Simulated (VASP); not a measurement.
# AlC (F-43m) in VASP: notebook, part 2 of 2

VASP 6.6.1.

### 4 Single point, PBE, collinear spin

INCAR

```
PREC = Accurate ; ENCUT = 600
EDIFF = 1E-6 ; ISMEAR = 0
SIGMA = 0.1 ; LREAL = False
LASPH = True ; NELM = 200
ALGO = Normal ; ISIF = 2
LWAVE = False ; LCHARG = True
ISPIN = 2 ; MAGMOM = 0 1
LORBIT = 11 ; GGA = PE
LELF = True ; LVHAR = True
NBANDS = 14 ; GGA_COMPAT = False
```

KPOINTS

```
Automatic mesh
0
Gamma
  6 6 6
```

POSCAR

```
AlC
1.0
    0.0000000000      2.3303897941      2.3303897941
    2.3303897941      0.0000000000      2.3303897941
    2.3303897941      2.3303897941      0.0000000000
Al C
1 1
Direct
    0.0000000000      0.0000000000      0.0000000000
    0.7500000000      0.7500000000      0.7500000000
```

Potentials or basis: VASP PAW PBE potentials, release 64 (Al, C).

The run is started by

```
> cat potpaw_PBE.64/Al/POTCAR potpaw_PBE.64/C/POTCAR > POTCAR
> mpirun -np 1 vasp_std > vasp.out
```

OUTCAR:

```text
PREC = Accurate
   ENCUT = 600
   EDIFF = 1E-6
   ISMEAR = 0
   LREAL = False
   LASPH = True
   NELM = 200
   ISIF = 2
   ISPIN = 2
   LORBIT = 11
   GGA = PE

 ion  position               nearest neighbor table
   1  0.000  0.000  0.000-   2 2.02   2 2.02   2 2.02   2 2.02
   2  0.750  0.750  0.750-   1 2.02   1 2.02   1 2.02   1 2.02

  LATTYP: Found a face centered cubic cell.
 ALAT       =     4.6607795882

  Lattice vectors:

 A1 = (   0.0000000000,   2.3303897941,   2.3303897941)
 A2 = (   2.3303897941,   0.0000000000,   2.3303897941)
 A3 = (   2.3303897941,   2.3303897941,   0.0000000000)

Analysis of symmetry for initial positions (statically):
=====================================================================
 Subroutine PRICEL returns:
 Original cell was already a primitive cell.

 Routine SETGRP: Setting up the symmetry group for a
 face centered cubic supercell.

 Subroutine GETGRP returns: Found 24 space group operations
 (whereof 24 operations were pure point group operations)
 out of a pool of 48 trial point group operations.

The static configuration has the point symmetry T_d .

Analysis of symmetry for dynamics (positions and initial velocities):
=====================================================================
 Subroutine PRICEL returns:
 Original cell was already a primitive cell.

 Routine SETGRP: Setting up the symmetry group for a
 face centered cubic supercell.

 Subroutine GETGRP returns: Found 24 space group operations
 (whereof 24 operations were pure point group operations)
 out of a pool of 48 trial point group operations.

The dynamic configuration has the point symmetry T_d .

Analysis of structural, dynamic, and magnetic symmetry:
=====================================================================
 Subroutine PRICEL returns:
 Original cell was already a primitive cell.

 Routine SETGRP: Setting up the symmetry group for a
 face centered cubic supercell.

 Subroutine GETGRP returns: Found 24 space group operations
 (whereof 24 operations were pure point group operations)
 out of a pool of 48 trial point group operations.

The overall configuration has the point symmetry T_d .

 Subroutine INISYM returns: Found 24 space group operations
 (whereof 24 operations are pure point group operations),
 and found     1 'primitive' translations

----------------------------------------------------------------------------------------

                                     Primitive cell

  volume of cell :      25.3114

  direct lattice vectors                    reciprocal lattice vectors
     0.000000000  2.330389794  2.330389794    -0.214556381  0.214556381  0.214556381
     2.330389794  0.000000000  2.330389794     0.214556381 -0.214556381  0.214556381
     2.330389794  2.330389794  0.000000000     0.214556381  0.214556381 -0.214556381

  length of vectors
     3.295668852  3.295668852  3.295668852     0.371622553  0.371622553  0.371622553

  position of ions in fractional coordinates (direct lattice)
     0.000000000  0.000000000  0.000000000
     0.750000000  0.750000000  0.750000000

  ion indices of the primitive-cell ions
   primitive index   ion index
                 1           1
                 2           2

----------------------------------------------------------------------------------------

 KPOINTS: Automatic mesh

Automatic generation of k-mesh.
[... 80 lines left out ...]
  Thomas-Fermi vector in A             =   2.202191
   LORBIT       =     11    0 simple, 1 ext, 2 COOP (PROOUT), +10 PAW based schemes
   GGA     = PE    functional components
   LHFCALC =     F    Hartree Fock is set to
   AEXX    =    0.0000 exact exchange contribution
   IVDW    =     0    specifies the selected vdW correction
   LEPSILON=     F    determine dielectric tensor
   LRPA    =     F    only Hartree local field effects (RPA)
 spin polarized calculation
 Gauss-broadening in eV      SIGMA  =   0.10
  energy-cutoff  :      600.00
  volume of cell :       25.31
 maximum number of plane-waves:       869
 NGX is ok and might be reduce to    28

 number of electron       7.0000000 magnetization       0.1408112

 Free energy of the ion-electron system (eV)
  ---------------------------------------------------
  ext. energy  EPLUGINS =         0.00000000
  ---------------------------------------------------
  free energy    TOTEN  =       -11.73578228 eV

  energy without entropy =      -11.72605797  energy(sigma->0) =      -11.73092012

 E-fermi :   4.7696     XC(G=0): -10.2616

 val. band max:        4.7109583093   @ k =   0.3333   0.1667   0.0000
 cond. band min:       4.7816555224   @ k =   0.5000   0.1667   0.0000
 fundamental gap:      0.0706972130
 Fermi energy:         4.7696035722

 spin component 1

 k-point     1 :       0.0000    0.0000    0.0000
  band No.  band energies     occupation
      1      -7.3394      1.00000
      2       5.6995      0.00000
      3       5.6995      0.00000
      4       5.6995      0.00000
      5      10.5064      0.00000
      6      14.7959      0.00000
      7      14.7959      0.00000
      8      14.7959      0.00000
      9      20.0687      0.00000
     10      20.0687      0.00000
     11      21.8536      0.00000
     12      21.8536      0.00000
     13      21.8536      0.00000
     14      22.4896      0.00000
[... 240 lines left out ...]
  band No.  band energies     occupation
      1      -3.9133      1.00000
      2       0.8336      1.00000
      3       2.5647      1.00000
      4       2.8205      1.00000
      5       9.9184      0.00000
      6      13.5278      0.00000
      7      16.5161      0.00000
      8      17.0114      0.00000
      9      19.5862      0.00000
     10      22.5192      0.00000
     11      26.4230      0.00000
     12      27.8161      0.00000
     13      29.4749      0.00000
     14      30.7414      0.00000
 Fermi energy:         4.7696035722

 spin component 2

 k-point     1 :       0.0000    0.0000    0.0000
  band No.  band energies     occupation
      1      -7.2283      1.00000
      2       5.8547      0.00000
      3       5.8547      0.00000
      4       5.8547      0.00000
      5      10.5826      0.00000
      6      14.8406      0.00000
      7      14.8406      0.00000
      8      14.8406      0.00000
      9      20.1299      0.00000
     10      20.1299      0.00000
     11      21.8796      0.00000
     12      21.8796      0.00000
     13      21.8796      0.00000
     14      22.5008      0.00000
[... 241 lines left out ...]
      1      -3.7593      1.00000
      2       0.9312      1.00000
      3       2.6762      1.00000
      4       2.9200      1.00000
      5       9.9708      0.00000
      6      13.5899      0.00000
      7      16.5674      0.00000
      8      17.1086      0.00000
      9      19.6466      0.00000
     10      22.5726      0.00000
     11      26.5088      0.00000
     12      27.9010      0.00000
     13      29.5275      0.00000
     14      30.8183      0.00000

------------------------ aborting loop because EDIFF is reached ----------------------------------------

  FORCE on cell =-STRESS in cart. coord.  units (eV):
  Direction    XX          YY          ZZ          XY          YZ          ZX
  --------------------------------------------------------------------------------------
  -------------------------------------------------------------------------------------
  Total       -0.0622310     -0.0622310     -0.0622310      0.0000000      0.0000000      0.0000000
  in kB       -3.9391412     -3.9391412     -3.9391412      0.0000000      0.0000000      0.0000000
  external PRESSURE =      -3.9391412 kB  Pullay stress =       0.0000000 kB

 VOLUME and BASIS-vectors are now :
 -----------------------------------------------------------------------------
  energy-cutoff  :      600.00
  volume of cell :       25.31
      direct lattice vectors                 reciprocal lattice vectors
     0.000000000  2.330389794  2.330389794    -0.214556381  0.214556381  0.214556381
     2.330389794  0.000000000  2.330389794     0.214556381 -0.214556381  0.214556381
     2.330389794  2.330389794  0.000000000     0.214556381  0.214556381 -0.214556381

 POSITION                                       TOTAL-FORCE (eV/Angst)
 -----------------------------------------------------------------------------------
      0.00000      0.00000      0.00000         0.000000      0.000000      0.000000
      3.49558      3.49558      3.49558        -0.000000     -0.000000     -0.000000
 -----------------------------------------------------------------------------------
    total drift:                               -0.000000     -0.000000     -0.000000

  FREE ENERGIE OF THE ION-ELECTRON SYSTEM (eV)
  ---------------------------------------------------
  free  energy   TOTEN  =       -11.7357822785 eV

  energy  without entropy=      -11.7260579693  energy(sigma->0) =      -11.73092012

 total charge

# of ion       s       p       d       tot
------------------------------------------
    1        0.402   0.411   0.000   0.813
    2        0.893   1.475   0.000   2.368
--------------------------------------------------
tot          1.295   1.886   0.000   3.182

 magnetization (x)

# of ion       s       p       d       tot
------------------------------------------
    1       -0.001   0.009   0.000   0.008
    2        0.003   0.065   0.000   0.068
--------------------------------------------------
tot          0.002   0.075   0.000   0.076
```

stdout:

```text
POSCAR found type information on POSCAR AlC
 POSCAR found :  2 types and       2 ions
 scaLAPACK will be used
 LDA part: xc-table for (Slater+PW92), standard interpolation
 POSCAR, INCAR and KPOINTS ok, starting setup
 FFT: planning ... GRIDC
 FFT: planning ... GRID_SOFT
 FFT: planning ... GRID
 WAVECAR not read
 entering main loop
```

It took 20 s on 1 thread of Intel Xeon 8481C, shared host; peak memory 0.17 GiB.

What came out:

```yaml
Free_energy: -11.7358 eV
Pressure: -0.4 GPa
Net_moment: 0.14 μB per cell
Site_moments: Al +0.01; C +0.07 μB
Valence_electrons_inside_the_program's_atomic_spheres: Al 0.81; C 2.37
```

Levels at points of the mesh, in eV from the Fermi level:
Spin up:
| k point | band 2 | band 3 | band 4 | band 5 | band 6 | band 7 |
| --- | --- | --- | --- | --- | --- | --- |
| (0.00, 0.00, 0.00) | 0.93 | 0.93 | 0.93 | 5.74 | 10.03 | 10.03 |
| (0.50, 0.00, 0.00) | -5.27 | 0.32 | 0.32 | 6.85 | 9.28 | 9.28 |
| (0.50, 0.50, 0.00) | -4.46 | -1.14 | -1.14 | 3.18 | 6.71 | 13.66 |
Spin down:
```
           k point  band 1  band 2  band 3  band 4  band 5  band 6
(0.00, 0.00, 0.00)  -12.00    1.09    1.09    1.09    5.81   10.07
(0.50, 0.00, 0.00)   -9.48   -5.19    0.47    0.47    6.91    9.32
(0.50, 0.50, 0.00)   -8.61   -4.37   -1.02   -1.02    3.20    6.75
```

Caveat: the k points lie up to 0.39 Å⁻¹ apart; a moment this small can come from the mesh or the smearing.

### 5 The runs side by side

```csv
task,spin,cell,gap on the mesh (eV),pressure (GPa)
single point,off,"a = 3.296 Å, angles 60.0°, 2 atoms",none,-0.4
relaxation of cell and atoms,off,"relaxed from a = 3.499 Å, angles 60.0°, 2 atoms",none,0.0
single point,collinear,"a = 3.296 Å, angles 60.0°, 2 atoms",none,-0.4
```

Alike in all rows: level PBE; potentials or basis VASP PAW PBE potentials, release 64 (Al, C); k mesh 6 × 6 × 6; cutoff (eV) 600; smearing gaussian 0.1 eV.

Caveats: all runs use coarse meshes; an odd number of electrons without spin polarisation forces a metal (at least some runs); a magnetic or distorted state may lie lower (at least some runs); a moment this small can come from the mesh or the smearing (at least some runs).

Total energies depend on the potentials used, so only differences within one code and one set of settings carry meaning.

The gap in the log of VASP goes by the Fermi energy; the results here count the filled bands.